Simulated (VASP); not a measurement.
# Zr in VASP: settings compared

Zr is run at these levels: PBE, r2SCAN; tasks: single point.

Everything below comes from runs of VASP 6.6.1. Logs are shortened: lines on timing, memory, paths and dates and some standing lists are left out, and cuts for length are marked.

**1. The cell of the first run**

It takes space group Im-3m (No. 229, cubic). Conventional cell: a = 3.533 Å, b = 3.533 Å, c = 3.533 Å, α = 90.00°, β = 90.00°, γ = 90.00°. Within 4.0 Å of Zr (site symmetry m-3m) lie 14 Zr at 3.06 to 3.53 Å.

This isn't the form of Zr at room conditions, which is hcp.

**2. Single point, PBE (strained)**

Input file INCAR:

```
ALGO = Normal
EDIFF = 1E-6
ENCUT = 500
GGA = PE
GGA_COMPAT = False
ISIF = 2
ISMEAR = 0
LASPH = True
LCHARG = True
LELF = True
LREAL = False
LVHAR = True
LWAVE = False
NBANDS = 12
NELM = 120
PREC = Accurate
SIGMA = 0.1
```

Input file KPOINTS:

```
k-points
0
Gamma
  16 16 16
```

Input file POSCAR:

```
Zr
1.0
   -1.7664876000      1.7664876000      1.7664876000
    1.7664876000     -1.7664876000      1.7664876000
    1.7664876000      1.7664876000     -1.7664876000
Zr
1
Direct
    0.0000000000      0.0000000000      0.0000000000
```

Potentials or basis: VASP PAW PBE potentials, release 64 (Zr_sv).

Launch:

```sh
$ cat potpaw_PBE.64/Zr_sv/POTCAR > POTCAR
$ mpirun -np 1 vasp_std > vasp.out
```

OUTCAR:

```text
EDIFF = 1E-6
   ENCUT = 500
   GGA = PE
   ISIF = 2
   ISMEAR = 0
   LASPH = True
   LREAL = False
   NELM = 120
   PREC = Accurate

 ion  position               nearest neighbor table
   1  0.000  0.000  0.000-

  LATTYP: Found a body centered cubic cell.
 ALAT       =     3.5329752000

  Lattice vectors:

 A1 = (  -1.7664876000,   1.7664876000,   1.7664876000)
 A2 = (   1.7664876000,  -1.7664876000,   1.7664876000)
 A3 = (   1.7664876000,   1.7664876000,  -1.7664876000)

Analysis of symmetry for initial positions (statically):
=====================================================================
 Subroutine PRICEL returns:
 Original cell was already a primitive cell.

 Routine SETGRP: Setting up the symmetry group for a
 body centered cubic supercell.

 Subroutine GETGRP returns: Found 48 space group operations
 (whereof 48 operations were pure point group operations)
 out of a pool of 48 trial point group operations.

The static configuration has the point symmetry O_h .

Analysis of symmetry for dynamics (positions and initial velocities):
=====================================================================
 Subroutine PRICEL returns:
 Original cell was already a primitive cell.

 Routine SETGRP: Setting up the symmetry group for a
 body centered cubic supercell.

 Subroutine GETGRP returns: Found 48 space group operations
 (whereof 48 operations were pure point group operations)
 out of a pool of 48 trial point group operations.

The dynamic configuration has the point symmetry O_h .

 Subroutine INISYM returns: Found 48 space group operations
 (whereof 48 operations are pure point group operations),
 and found     1 'primitive' translations

----------------------------------------------------------------------------------------

                                     Primitive cell

  volume of cell :      22.0491

  direct lattice vectors                    reciprocal lattice vectors
    -1.766487600  1.766487600  1.766487600     0.000000000  0.283047557  0.283047557
     1.766487600 -1.766487600  1.766487600     0.283047557  0.000000000  0.283047557
     1.766487600  1.766487600 -1.766487600     0.283047557  0.283047557  0.000000000

  length of vectors
     3.059646274  3.059646274  3.059646274     0.400289694  0.400289694  0.400289694

  position of ions in fractional coordinates (direct lattice)
     0.000000000  0.000000000  0.000000000

  ion indices of the primitive-cell ions
   primitive index   ion index
                 1           1

----------------------------------------------------------------------------------------

 KPOINTS: k-points

Automatic generation of k-mesh.
 Grid dimensions read from file:
 generate k-points for:   16   16   16

 Generating k-lattice:

  Cartesian coordinates                     Fractional coordinates (reciprocal lattice)
     0.000000000  0.017690472  0.017690472     0.062500000  0.000000000  0.000000000
     0.017690472  0.000000000  0.017690472     0.000000000  0.062500000  0.000000000
     0.017690472  0.017690472  0.000000000     0.000000000  0.000000000  0.062500000

  Length of vectors
     0.025018106  0.025018106  0.025018106

  Shift w.r.t. Gamma in fractional coordinates (k-lattice)
     0.000000000  0.000000000  0.000000000

 Subroutine IBZKPT returns following result:
 ===========================================

 Found    145 irreducible k-points:

 Following reciprocal coordinates:
            Coordinates               Weight
  0.000000  0.000000  0.000000      1.000000
  0.062500  0.000000  0.000000     12.000000
  0.125000  0.000000  0.000000     12.000000
  0.187500  0.000000  0.000000     12.000000
  0.250000  0.000000  0.000000     12.000000
  0.312500  0.000000  0.000000     12.000000
[... 16 lines left out ...]
  0.187500  0.187500  0.000000     24.000000
  0.250000  0.187500  0.000000     48.000000
 [... further k-points ...]
   k-points           NKPTS =    145   k-points in BZ     NKDIM =    145   number of bands    NBANDS=     12
   number of dos      NEDOS =    301   number of ions     NIONS =      1
   total plane-waves  NPLWV =  13824
   dimension x,y,z NGX =    24 NGY =   24 NGZ =   24
   dimension x,y,z NGXF=    48 NGYF=   48 NGZF=   48
   ions per type =               1
   NGX,Y,Z   is equivalent  to a cutoff of  13.04, 13.04, 13.04 a.u.
   NGXF,Y,Z  is equivalent  to a cutoff of  26.08, 26.08, 26.08 a.u.
 SYSTEM =  unknown system
   PREC   = accura    normal or accurate (medium, high low for compatibility)
   ISTART =      0    job   : 0-new  1-cont  2-samecut
   ICHARG =      2    charge: 1-file 2-atom 10-const
   ISPIN  =      1    spin polarized calculation?
   LNONCOLLINEAR =      F non collinear calculations
   LSORBIT =      F    spin-orbit coupling
   LASPH  =      T    aspherical Exc in radial PAW
   ENCUT  =  500.0 eV  36.75 Ry    6.06 a.u.   5.58  5.58  5.58*2*pi/ulx,y,z
   NELM   =    120;   NELMIN=  2; NELMDL= -5     # of ELM steps
   EDIFF  = 0.1E-05   stopping-criterion for ELM
   LREAL  =      F    real-space projection
   EDIFFG = 0.1E-04   stopping-criterion for IOM
   NSW    =      0    number of steps for IOM
   IBRION =     -1    ionic relax: 0-MD 1-quasi-New 2-CG
   NFREE  =      0    steps in history (QN), initial steepest desc. (CG)
   ISIF   =      2    stress and relaxation
   ISYM   =      2    0-nonsym 1-usesym 2-fastsym
   POTIM  = 0.5000    time-step for ionic-motion
   TEBEG  =    0.0;   TEEND  =   0.0 temperature during run
   PSTRESS=    0.0 pullay stress
   NELECT =      12.0000    total number of electrons
   NUPDOWN=      -1.0000    fix difference up-down
   EMIN   =  10.00;   EMAX   =-10.00  energy-range for DOS
   EFERMI =   0.00;   METHOD = LEGACY
   ISMEAR =     0;   SIGMA  =   0.10  broadening in eV -4-tet -1-fermi 0-gaus
   EFERMI_NEDOS =   21; number of points for ismear=-14 and -15
   IALGO  =     38    algorithm
   IMIX   =      4    mixing-type and parameters
     AMIX     =   0.40;   BMIX     =  1.00
     AMIX_MAG =   1.60;   BMIX_MAG =  1.00
  volume/ion in A,a.u.               =      22.05       148.79
  Fermi-wavevector in a.u.,A,eV,Ry     =   1.336610  2.525826 24.307160  1.786526
  Thomas-Fermi vector in A             =   2.465223
   LORBIT       =      0    0 simple, 1 ext, 2 COOP (PROOUT), +10 PAW based schemes
   GGA     = PE    functional components
   LHFCALC =     F    Hartree Fock is set to
   AEXX    =    0.0000 exact exchange contribution
   IVDW    =     0    specifies the selected vdW correction
   LEPSILON=     F    determine dielectric tensor
   LRPA    =     F    only Hartree local field effects (RPA)
 non-spin polarized calculation
 Gauss-broadening in eV      SIGMA  =   0.10
  energy-cutoff  :      500.00
  volume of cell :       22.05
 maximum number of plane-waves:       586
   NGX = 11   NGY = 11   NGZ = 11

 number of electron      12.0000000 magnetization

 Free energy of the ion-electron system (eV)
  ---------------------------------------------------
  ext. energy  EPLUGINS =         0.00000000
  ---------------------------------------------------
  free energy    TOTEN  =        -8.43206656 eV

  energy without entropy =       -8.42275898  energy(sigma->0) =       -8.42741277

 E-fermi :   9.3148     XC(G=0): -11.3253

 val. band max:        9.3130558719   @ k =   0.1875   0.1250   0.0000
 cond. band min:       9.3214395575   @ k =   0.1250   0.1250   0.0625
 fundamental gap:      0.0083836857
 Fermi energy:         9.3148461981

 k-point     1 :       0.0000    0.0000    0.0000
  band No.  band energies     occupation
      1     -39.0634      2.00000
      2     -16.4927      2.00000
      3     -16.4927      2.00000
      4     -16.4927      2.00000
      5       3.8724      2.00000
      6      10.4738      0.00000
      7      10.4738      0.00000
      8      10.4738      0.00000
      9      13.0928      0.00000
     10      13.0928      0.00000
     11      21.8908      0.00000
     12      21.8908      0.00000

 k-point     2 :       0.0625    0.0000    0.0000
  band No.  band energies     occupation
      1     -39.0563      2.00000
      2     -16.5399      2.00000
      3     -16.5069      2.00000
      4     -16.4931      2.00000
      5       4.0144      2.00000
      6      10.3770      0.00000
      7      10.4425      0.00000
      8      10.6115      0.00000
      9      12.9378      0.00000
     10      13.0905      0.00000
     11      22.0196      0.00000
     12      22.1467      0.00000

 k-point     3 :       0.1250    0.0000    0.0000
  band No.  band energies     occupation
      1     -39.0361      2.00000
      2     -16.6724      2.00000
      3     -16.5471      2.00000
      4     -16.4942      2.00000
      5       4.4196      2.00000
      6      10.1168      0.00000
      7      10.3077      0.00000
      8      11.0191      0.00000
      9      12.6497      0.00000
     10      13.0949      0.00000
     11      22.3219      0.00000
     12      22.8817      0.00000
[... 286 lines left out ...]
 k-point    23 :       0.1875    0.1875    0.0000
  band No.  band energies     occupation
      1     -38.9250      2.00000
      2     -17.2776      2.00000
      3     -16.7668      2.00000
      4     -16.5765      2.00000
      5       6.6441      2.00000
      6       8.9758      2.00000
      7       9.3294      0.83671
      8      12.3480      0.00000
      9      13.7354      0.00000
     10      14.1565      0.00000
     11      21.7978      0.00000
     12      23.2400      0.00000

 k-point    24 :       0.2500    0.1875    0.0000
  band No.  band energies     occupation
      1     -38.8963      2.00000
      2     -17.3915      2.00000
      3     -16.8621      2.00000
      4     -16.5918      2.00000
      5       7.0940      2.00000
      6       8.7591      2.00000
      7       9.3627      0.49823
      8      12.5587      0.00000
      9      13.8289      0.00000
     10      15.3087      0.00000
     11      20.9148      0.00000
     12      22.5518      0.00000

 [... further k-points ...]
[... 5 lines left out ...]
  --------------------------------------------------------------------------------------
  -------------------------------------------------------------------------------------
  Total        0.4556402      0.4556402      0.4556402      0.0000000      0.0000000     -0.0000000
  in kB       33.1086056     33.1086056     33.1086056      0.0000000      0.0000000     -0.0000000
  external PRESSURE =      33.1086056 kB  Pullay stress =       0.0000000 kB

 VOLUME and BASIS-vectors are now :
 -----------------------------------------------------------------------------
  energy-cutoff  :      500.00
  volume of cell :       22.05
      direct lattice vectors                 reciprocal lattice vectors
    -1.766487600  1.766487600  1.766487600     0.000000000  0.283047557  0.283047557
     1.766487600 -1.766487600  1.766487600     0.283047557  0.000000000  0.283047557
     1.766487600  1.766487600 -1.766487600     0.283047557  0.283047557  0.000000000

 POSITION                                       TOTAL-FORCE (eV/Angst)
 -----------------------------------------------------------------------------------
      0.00000      0.00000      0.00000        -0.000000     -0.000000      0.000000
 -----------------------------------------------------------------------------------
    total drift:                                0.000000      0.000000     -0.000000

  FREE ENERGIE OF THE ION-ELECTRON SYSTEM (eV)
  ---------------------------------------------------
  free  energy   TOTEN  =        -8.4320665557 eV

  energy  without entropy=       -8.4227589821  energy(sigma->0) =       -8.42741277
```

It took 38 s on 1 thread of Intel Xeon 8259CL, shared host; peak memory 0.16 GiB.

What came out:

* Free energy: -8.4321 eV
* Pressure: 3.3 GPa
* Band gap on the k mesh: zero (bands 6 and 7 overlap by 1.93 eV)

Caveat: the cell differs from its parent crystal (strained); the cell stands under pressure.

**3. Single point, r2SCAN (strained)**

Input file POSCAR:

```
Zr
1.0
   -1.7436092000      1.7436092000      1.7436092000
    1.7436092000     -1.7436092000      1.7436092000
    1.7436092000      1.7436092000     -1.7436092000
Zr
1
Direct
    0.0000000000      0.0000000000      0.0000000000
```

Input file INCAR.step1:

```
SYSTEM = Zr
  PREC = Accurate
  ENCUT = 550
  ISMEAR = 0
  SIGMA = 0.1
  LREAL = .False.
  LASPH = .True.
  NELM = 120
  NBANDS = 12
  GGA = PE
  ALGO = Normal
  EDIFF = 1E-5
  LWAVE = .True.
  LCHARG = .False.
  GGA_COMPAT = .False.
```

Input file INCAR.step2:

```
SYSTEM = Zr
  PREC = Accurate
  ENCUT = 550
  EDIFF = 1E-6
  ISMEAR = 0
  SIGMA = 0.1
  LREAL = .False.
  LASPH = .True.
  NELM = 120
  ALGO = Normal
  ISIF = 2
  LWAVE = .False.
  LCHARG = .True.
  METAGGA = R2SCAN
  LMIXTAU = .True.
  LELF = .True.
  LVHAR = .True.
  NBANDS = 12
  ISTART = 1
  GGA_COMPAT = .False.
```

Input file KPOINTS:

```
regular mesh
0
Gamma
  16 16 16
  0 0 0
```

Potentials or basis: VASP PAW PBE potentials, release 64 (Zr_sv).

Launch:

```sh
$ cat potpaw_PBE.64/Zr_sv/POTCAR > POTCAR
$ cp INCAR.step1 INCAR
$ mpirun -np 1 vasp_std > vasp.out
$ cp INCAR.step2 INCAR
$ mpirun -np 1 vasp_std > vasp.out
```

OUTCAR:

```text
SYSTEM = Zr
   PREC = Accurate
   ENCUT = 550
   EDIFF = 1E-6
   ISMEAR = 0
   LREAL = .False.
   LASPH = .True.
   NELM = 120
   ISIF = 2
   METAGGA = R2SCAN
   ISTART = 1

 ion  position               nearest neighbor table
   1  0.000  0.000  0.000-

  LATTYP: Found a body centered cubic cell.
 ALAT       =     3.4872184000

  Lattice vectors:

 A1 = (  -1.7436092000,   1.7436092000,   1.7436092000)
 A2 = (   1.7436092000,  -1.7436092000,   1.7436092000)
 A3 = (   1.7436092000,   1.7436092000,  -1.7436092000)

[... 529 lines left out ...]
      4     -16.9670      2.00000
      5       7.4292      2.00000
      6       9.1707      2.00000
      7       9.8730      0.29255
      8      13.3775      0.00000
      9      14.8091      0.00000
     10      16.3715      0.00000
     11      22.3856      0.00000
     12      24.0533      0.00000

 [... further k-points ...]
[... 5 lines left out ...]
  --------------------------------------------------------------------------------------
  -------------------------------------------------------------------------------------
  Total        1.0503411      1.0503411      1.0503411      0.0000000      0.0000000     -0.0000000
  in kB       79.3658199     79.3658199     79.3658199      0.0000000      0.0000000     -0.0000000
  external PRESSURE =      79.3658199 kB  Pullay stress =       0.0000000 kB

 VOLUME and BASIS-vectors are now :
 -----------------------------------------------------------------------------
  energy-cutoff  :      550.00
  volume of cell :       21.20
      direct lattice vectors                 reciprocal lattice vectors
    -1.743609200  1.743609200  1.743609200     0.000000000  0.286761506  0.286761506
     1.743609200 -1.743609200  1.743609200     0.286761506  0.000000000  0.286761506
     1.743609200  1.743609200 -1.743609200     0.286761506  0.286761506  0.000000000

 POSITION                                       TOTAL-FORCE (eV/Angst)
 -----------------------------------------------------------------------------------
      0.00000      0.00000      0.00000         0.000000      0.000000      0.000000
 -----------------------------------------------------------------------------------
    total drift:                                0.000000      0.000000      0.000000

  FREE ENERGIE OF THE ION-ELECTRON SYSTEM (eV)
  ---------------------------------------------------
  free  energy   TOTEN  =       -22.5923155962 eV

  energy  without entropy=      -22.5832992083  energy(sigma->0) =      -22.58780740
```

OSZICAR.step1:

```text
N       E                     dE             d eps       ncg     rms          rms(c)
DAV:   1     0.908098355601E+02    0.90810E+02   -0.72235E+03  3488   0.105E+03
DAV:   2    -0.552886971679E+01   -0.96339E+02   -0.93593E+02  3964   0.280E+02
DAV:   3    -0.861055545342E+01   -0.30817E+01   -0.30405E+01  5220   0.423E+01
DAV:   4    -0.867352843677E+01   -0.62973E-01   -0.62952E-01  3960   0.573E+00
DAV:   5    -0.867513899770E+01   -0.16106E-02   -0.16105E-02  4940   0.639E-01    0.122E+01
DAV:   6    -0.843913391304E+01    0.23601E+00   -0.32999E-01  3788   0.537E+00    0.514E+00
DAV:   7    -0.840039231557E+01    0.38742E-01   -0.17414E-01  4348   0.376E+00    0.697E-01
DAV:   8    -0.840378574007E+01   -0.33934E-02   -0.10874E-02  4056   0.122E+00    0.592E-02
DAV:   9    -0.840378874038E+01   -0.30003E-05   -0.36187E-04  4408   0.152E-01    0.264E-02
DAV:  10    -0.840378616105E+01    0.25793E-05   -0.12178E-05  3252   0.362E-02
   1 F= -.84037862E+01 E0= -.83995126E+01  d E =-.854705E-02
```

Wall time 2.5 min (1 thread of Intel Xeon 8259CL, shared host); peak memory 0.17 GiB.

Results:

```
Free energy            : -22.5923 eV
Pressure               : 7.9 GPa
Band gap on the k mesh : zero (bands 6 and 7 overlap by 2.21 eV)
```

Levels at points of the mesh, in eV from the Fermi level:
```csv
k point,band 2,band 3,band 4,band 5,band 6,band 7,band 8,band 9,band 10,band 11
"(0.00, 0.00, 0.00)",-26.65,-26.65,-26.65,-5.83,1.37,1.37,1.37,4.15,4.15,13.25
"(0.50, 0.00, 0.00)",-28.01,-27.06,-26.66,-3.19,-0.78,1.95,4.24,4.99,7.35,10.77
"(0.50, 0.50, 0.50)",-27.56,-27.56,-27.56,-3.14,-3.14,6.55,6.55,6.55,8.59,8.59
```

Caveat: the cell differs from its parent crystal (strained); the cell stands under pressure; the PAW data sets were made with another functional, which shifts forces and pressure a little.

**4. Single point, PBE (strained)**

Input file INCAR:

```
SYSTEM = Zr
PREC = Accurate ; ENCUT = 500
EDIFF = 1E-6 ; ISMEAR = 0
SIGMA = 0.1 ; LREAL = .False.
LASPH = .True. ; NELM = 120
ALGO = Normal ; ISIF = 2
LWAVE = .False. ; LCHARG = .False.
GGA = PE ; NBANDS = 12
GGA_COMPAT = .False.
```

Input file KPOINTS:

```
regular mesh
0
Gamma
  15 15 15
  0 0 0
```

Input file POSCAR:

```
Zr
1.0
   -1.7439712000      1.7439712000      1.6715712000
    1.8163712000     -1.8163712000      1.8163712000
    1.6715712000      1.7439712000     -1.7439712000
Zr
1
Direct
    0.0000000000      0.0000000000      0.0000000000
```

Launch:

```sh
$ cat potpaw_PBE.64/Zr_sv/POTCAR > POTCAR
$ mpirun -np 1 vasp_std > vasp.out
```

Run time: 72 s. Hardware: 1 thread of Intel Xeon 8259CL, shared host; peak memory 0.2 GiB.

The run converged. Its results:

```yaml
Free_energy: -8.3925 eV
Pressure: 7.3 GPa
Band_gap_on_the_k_mesh: zero (bands 6 and 7 overlap by 1.55 eV)
```

Stress tensor (GPa, compression positive):
```
 7.31  1.41 -1.41
 1.41  7.31  1.41
-1.41  1.41  7.31
```

Levels at points of the mesh, in eV from the Fermi level:
| k point | band 4 | band 5 | band 6 | band 7 | band 8 | band 9 |
| --- | --- | --- | --- | --- | --- | --- |
| (0.00, 0.00, 0.00) | -25.62 | -5.48 | 0.83 | 0.83 | 1.76 | 3.99 |

Caveat: the cell differs from its parent crystal (strained); the cell stands under pressure.

**5. The runs side by side**

```tsv
level	cell	k mesh	cutoff (eV)	gap on the mesh (eV)	pressure (GPa)
PBE	a = 3.060 Å, angles 109.5°, 1 atom	16 × 16 × 16	500	none	3.3
r2SCAN	a = 3.020 Å, angles 109.5°, 1 atom	16 × 16 × 16	550	none	7.9
PBE	a = 2.979, b = 3.146 Å, angles 110.6, 108.3, 110.6°, 1 atom	15 × 15 × 15	500	none	7.3
```

Alike in all rows: task single point; potentials or basis VASP PAW PBE potentials, release 64 (Zr_sv); no spin polarisation; smearing gaussian 0.1 eV.

Caveats: the cell stands under pressure; the PAW data sets were made with another functional, which shifts forces and pressure a little (at least some runs).

Total energies depend on the potentials used, so only differences within one code and one set of settings carry meaning.

The gap in the log of VASP goes by the Fermi energy; the results here count the filled bands.